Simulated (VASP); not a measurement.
## Rb: single point with PBE

Crystal: Rb.

```
CELL_PARAMETERS angstrom
-2.90443 2.90443 2.68455
2.90443 -2.90443 2.68455
2.90443 2.90443 -2.68455
ATOMIC_POSITIONS crystal
Rb 0.00000 0.00000 0.00000
```

* Program: VASP 6.6.1
* Task: single point
* Functional: PBE
* Potentials or basis: VASP PAW PBE potentials, release 64 (Rb_sv)
* Cutoff: 500 eV
* k mesh: 6 × 6 × 6
* Occupations: fermi-dirac, width 0.1 eV
* Spin: no spin polarisation
* Dipole correction: no
* Further INCAR settings: ALGO = Normal; EDIFF = 1e-06; NBANDS = 10

```json
{"Pressure": "0.0 GPa", "Band gap on the k mesh": "zero (an odd number of electrons rules out a gap without spin polarisation)"}
```

Stress tensor (GPa, compression positive):
```
0.01 0.00 0.00
0.00 0.01 0.00
0.00 0.00 0.09
```

Levels at points of the mesh, in eV from the Fermi level:
```csv
k point,band 1,band 2,band 3,band 4,band 5,band 6,band 7,band 8,band 9
"(0.00, 0.00, 0.00)",-28.90,-12.94,-12.94,-12.94,-1.98,3.42,3.84,3.84,4.33
"(0.50, 0.00, 0.00)",-28.89,-13.04,-12.98,-12.94,0.29,0.85,2.46,4.31,5.06
"(0.50, 0.50, 0.00)",-28.90,-13.04,-12.97,-12.94,0.14,0.67,2.89,4.08,5.04
"(0.50, 0.50, 0.50)",-28.89,-13.02,-13.02,-13.00,1.15,1.35,3.01,3.01,3.80
```

Run time: 15 s on 1 thread of Intel(R) Xeon(R) Platinum 8259CL CPU @ 2.50GHz (Skylake/Cascade Lake) (shared host), peak memory 0.2 GiB.
